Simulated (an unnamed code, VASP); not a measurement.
Si8O15 in VASP and in the unnamed code

```
Si O
1.0
     0.00000    5.08139    7.09441
     5.08139    0.00000    7.09441
     5.08139    5.08139    0.00000
Si O
8 15
Cartesian
  3.7300 3.6546 3.5318
  8.9562 8.7334 10.6126
  3.9030 1.1571 5.3478
  3.7238 6.2528 5.3526
  6.3526 3.5301 8.6599
  6.3377 8.9621 8.9105
  1.2690 1.5360 0.1889
  6.3263 6.2757 7.0592
  5.2745 3.7179 3.0342
  5.2494 3.2697 9.8358
  5.2714 6.4317 5.8263
  5.2571 6.7891 13.1654
  3.4772 4.8096 4.6488
  9.2708 9.8969 11.7076
  5.9423 4.9225 7.8887
  6.2744 7.6207 7.9818
  0.8816 0.1530 0.9869
  2.7372 3.7984 2.2491
  7.8263 9.1829 9.5328
  7.8259 6.0759 6.4724
  2.7640 6.4065 6.6560
  3.4236 2.2168 4.2180
  8.4186 7.4052 11.3720
```

Alike in both runs: functional PBE; k mesh 1 × 1 × 1; occupations fermi-dirac, width 0.01 eV; no spin polarisation.

The unnamed code relaxed the structure, and its values are those at the end. VASP's run is a single point on that final structure, the one shown.

```csv
,VASP,unnamed code
version,VASP 6.6.1,unnamed code
potentials or method,"VASP PAW PBE potentials, release 64 (Si, O), cutoff 520 eV",plane-wave PAW DFT
valence electrons in the cell,122,122
```

The unnamed code gave:

* rms of the force components (eV/Å): 0.004

Q: What did VASP give for the same quantities?

A: rms of the force components (eV/Å): 0.012.

With one functional, cell and mesh, what is left measures potentials, basis and numerics.

Cost of the runs:

|  | VASP | unnamed code |
| --- | --- | --- |
| wall time | not given | 17 s |
| run on | 1 core | 2 threads |
| processor | Intel Xeon Platinum 8488C (Sapphire Rapids) | AMD EPYC 7R13 (Zen 3) |
| GPUs | none | 1 NVIDIA H100 GPU |
| launch command | `mpirun -np 1 vasp_gam > vasp.out` | not recorded |

Each run was timed once on a host shared with other jobs, which can slow it. The unnamed code's time covers its whole relaxation, of 21 steps. The unnamed code was a development build. These times show the scale of the cost.
